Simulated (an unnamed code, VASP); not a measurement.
**Ta5Cu in VASP and in the unnamed code**

```xyz
6
Lattice="0.0000 3.8285 3.8285 3.8285 0.0000 3.8285 3.8285 3.8285 0.0000" Properties=species:S:1:pos:R:3 pbc="T T T"
Ta    0.9685    0.9685    0.9685
Ta    2.8601    2.8601    0.9685
Ta    2.8601    0.9685    2.8601
Ta    0.9685    2.8601    2.8601
Ta    3.8285    3.8285    3.8285
Cu    5.7428    5.7428    5.7428
```

Alike in both runs: functional PBE; k mesh 4 × 4 × 4; occupations gaussian, width 0.2 eV; no spin polarisation.

The unnamed code relaxed the structure, and its values are those at the end. VASP's run is a single point on that final structure, the one shown.

|  | VASP | unnamed code |
| --- | --- | --- |
| version | VASP 6.6.1 | unnamed code |
| potentials or method | VASP PAW PBE potentials, release 64 (Ta_pv, Cu) | scalar-relativistic, plane waves, PAW |
| plane-wave cutoff (eV) | 600 | 420 |
| valence electrons in the cell | 66 | 84 |

|  | VASP | unnamed code | unnamed code less VASP |
| --- | --- | --- | --- |
| gap on the k mesh at the Fermi level (eV) | none | none | - |
| pressure (GPa) | 0.1 | -0.2 | -0.30 |
| rms of the force components (eV/Å) | 0.031 | 0.034 | +0.0029 |

A gap of «none» marks a metal or a gap that the smearing closes. VASP's potentials hold 66 valence electrons a cell and the unnamed code's 84, so a difference there can come from the potentials and not from the codes.

Spin-orbit coupling is off throughout.

How long it took:

- unnamed code: 47 s of wall time on 1 thread of an Intel Xeon at 2.5 GHz (Skylake/Cascade Lake), started by `dft run input.yaml --threads 1 --pin off --max-ram 2560MiB --backend cpu --events-out ev --progress --plain --runs-dir out`.

Each time is that of a single run on a host shared with other jobs, which can slow it. The unnamed code's time covers its whole relaxation, of 4 steps. The unnamed code was a development build.
